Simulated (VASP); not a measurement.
**B: single point with PBEsol**

Crystal: B.

```
CELL_PARAMETERS angstrom
5.03164 0.00000 0.00000
0.00000 5.59965 0.00000
0.00000 0.00000 6.93885
ATOMIC_POSITIONS crystal
B 0.65313 0.90710 0.29188
B 0.34687 0.09290 0.29188
B 0.15313 0.59290 0.20812
B 0.84687 0.40710 0.20812
B 0.34687 0.09290 0.70812
B 0.65313 0.90710 0.70812
B 0.84687 0.40710 0.79188
B 0.15313 0.59290 0.79188
B 0.14799 0.77096 0.00000
B 0.85201 0.22904 0.00000
B 0.64799 0.72904 0.50000
B 0.35201 0.27096 0.50000
B 0.83580 0.99229 0.50000
B 0.16420 0.00771 0.50000
B 0.33580 0.50771 0.00000
B 0.66420 0.49229 0.00000
B 0.33933 0.78075 0.37467
B 0.66067 0.21925 0.37467
B 0.83933 0.71925 0.12533
B 0.16067 0.28075 0.12533
B 0.66067 0.21925 0.62533
B 0.33933 0.78075 0.62533
B 0.16067 0.28075 0.87467
B 0.83933 0.71925 0.87467
B 0.16993 0.51953 0.50000
B 0.83007 0.48047 0.50000
B 0.66993 0.98047 0.00000
B 0.33007 0.01953 0.00000
```

| Property | Result |
| --- | --- |
| Program | VASP 6.6.1 |
| Task | single point |
| Functional | PBEsol |
| Potentials or basis | VASP PAW PBE potentials, release 64 (B) |
| Cutoff | 500 eV |
| k mesh | 4 × 4 × 4 |
| Occupations | gaussian, width 0.1 eV |
| Spin | no spin polarisation |

```
Pressure               : -1.8 GPa
Largest force          : 0.248 eV/Å
Band gap on the k mesh : 1.59 eV (least direct gap 1.79 eV)
```

Forces in eV/Å, atoms in the order of the input:
```
B   -0.004  0.049 -0.136
B    0.004 -0.049 -0.136
B   -0.004 -0.049  0.136
B    0.004  0.049  0.136
B    0.004 -0.049  0.136
B   -0.004  0.049  0.136
B    0.004  0.049 -0.136
B   -0.004 -0.049 -0.136
B   -0.047 -0.023  0.000
B    0.047  0.023  0.000
B   -0.047  0.023  0.000
B    0.047 -0.023  0.000
B   -0.058 -0.026  0.000
B    0.058  0.026  0.000
B   -0.058  0.026  0.000
B    0.058 -0.026  0.000
B   -0.009 -0.032 -0.069
B    0.009  0.032 -0.069
B   -0.009  0.032  0.069
B    0.009 -0.032  0.069
B    0.009  0.032  0.069
B   -0.009 -0.032  0.069
B    0.009 -0.032 -0.069
B   -0.009  0.032 -0.069
B    0.026  0.247  0.000
B   -0.026 -0.247  0.000
B    0.026 -0.247  0.000
B   -0.026  0.247  0.000
```

Stress tensor (GPa, compression positive):
```
-1.12  0.00  0.00
 0.00 -1.36  0.00
 0.00  0.00 -2.90
```

Levels at points of the mesh, in eV from the valence-band top:
```csv
k point,band 38,band 39,band 40,band 41,band 42,band 43,band 44,band 45,band 46,band 47
"(0.00, 0.00, 0.00)",-1.35,-0.90,-0.50,-0.35,0.00,2.37,2.86,3.21,3.78,3.88
"(0.50, 0.00, 0.00)",-2.09,-1.17,-1.17,-0.78,-0.78,2.23,2.23,3.11,3.11,3.45
"(0.00, 0.50, 0.00)",-1.91,-1.42,-1.42,-1.16,-1.16,2.02,2.02,2.74,2.74,4.09
"(0.50, 0.50, 0.00)",-2.28,-2.08,-2.08,-1.49,-1.49,2.14,2.14,2.70,2.70,4.56
"(0.00, 0.00, 0.50)",-1.64,-0.70,-0.70,-0.18,-0.18,1.98,1.98,3.81,3.81,4.01
"(0.50, 0.00, 0.50)",-1.16,-0.83,-0.83,-0.17,-0.17,1.86,1.86,2.53,2.53,3.48
"(0.00, 0.50, 0.50)",-1.72,-0.99,-0.99,-0.20,-0.20,1.59,1.59,2.94,2.94,3.26
"(0.50, 0.50, 0.50)",-1.72,-1.09,-1.09,-0.49,-0.49,1.72,1.72,3.05,3.05,3.29
```

It took 6.1 min on 1 thread of Oxide Virtual Turin-like Processor, on a shared host, peak memory 0.35 GiB.

Caveat: the PAW data sets were made with another functional, which shifts forces and pressure a little. A k mesh can miss the band edges.
